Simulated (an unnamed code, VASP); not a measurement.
# Hf15SiO32: VASP beside the unnamed code

```
Si Hf O
1.0
    -5.97666    5.18570    5.21387
     4.25934   -5.18570    5.21387
     5.97666    5.18570   -5.21387
Si Hf O
1 15 32
Direct
  0.11433 0.20782 0.13946
  0.62842 0.74130 0.15304
  0.62568 0.24240 0.66058
  0.12513 0.74459 0.65956
  0.41295 0.50471 0.62153
  0.92117 0.01172 0.63893
  0.91989 0.49528 0.13267
  0.40867 0.00982 0.13666
  0.87115 0.75384 0.84061
  0.37516 0.25861 0.83916
  0.37848 0.75119 0.34505
  0.86793 0.25451 0.33301
  0.58347 0.49961 0.36653
  0.08505 0.98751 0.35847
  0.08357 0.49060 0.86098
  0.57746 0.98826 0.86533
  0.62381 0.46320 0.60887
  0.11741 0.96193 0.60003
  0.13257 0.42974 0.13664
  0.60753 0.96190 0.10608
  0.14462 0.29190 0.36589
  0.64916 0.79752 0.39942
  0.63729 0.28920 0.90315
  0.13653 0.78699 0.90199
  0.43830 0.58893 0.44730
  0.89740 0.04699 0.39680
  0.89245 0.53615 0.90476
  0.37948 0.03769 0.89887
  0.86070 0.72322 0.60350
  0.35331 0.21337 0.58876
  0.35107 0.70750 0.09523
  0.84517 0.20437 0.08980
  0.32009 0.22392 0.19889
  0.84048 0.70624 0.18932
  0.83808 0.20644 0.69840
  0.33211 0.70283 0.69326
  0.48337 0.53949 0.87477
  0.99425 0.05403 0.89702
  0.97749 0.54170 0.37878
  0.48395 0.04201 0.38092
  0.66506 0.79470 0.81736
  0.16127 0.29105 0.80342
  0.15892 0.77858 0.29164
  0.65321 0.28948 0.30343
  0.51126 0.45994 0.11828
  0.01893 0.97096 0.11763
  0.01061 0.45582 0.61751
  0.50557 0.96045 0.62071
```

Alike in both runs: functional PBE; k mesh 3 × 4 × 3; occupations fermi-dirac, width 0.01 eV; no spin polarisation.

The unnamed code relaxed the structure, and its values are those at the end. VASP's run is a single point on that final structure, the one shown.

|  | VASP | unnamed code |
| --- | --- | --- |
| version | VASP 6.6.1 | unnamed code |
| potentials or method | VASP PAW PBE potentials, release 64 (Si, Hf_pv, O) | plane-wave PAW, scalar-relativistic |
| plane-wave cutoff (eV) | 520 | 420 |
| valence electrons in the cell | 346 | 586 |

|  | VASP | unnamed code | unnamed code less VASP |
| --- | --- | --- | --- |
| gap on the k mesh at the Fermi level (eV) | 4.03 | 4.07 | +0.039 |
| pressure (GPa) | -0.1 | 2.8 | +2.93 |
| rms of the force components (eV/Å) | 0.046 | 0.001 | -0.0452 |

VASP's potentials hold 346 valence electrons a cell and the unnamed code's 586, so a difference there can come from the potentials and not from the codes. The unnamed code's warnings: stress scf threshold loose.

Spin-orbit coupling is off throughout.

Cost of the runs:

- unnamed code: 27 min of wall time on 4 threads of an Arm Neoverse V1, started by `dft run input.yaml --threads 4 --pin off --max-ram 8192MiB --backend cpu --events-out ev --progress --plain --runs-dir out`.

Each time is that of a single run on a host shared with other jobs, which can slow it. The unnamed code's time covers its whole relaxation, of 9 steps. The unnamed code was a development build. These times show the scale of the cost.
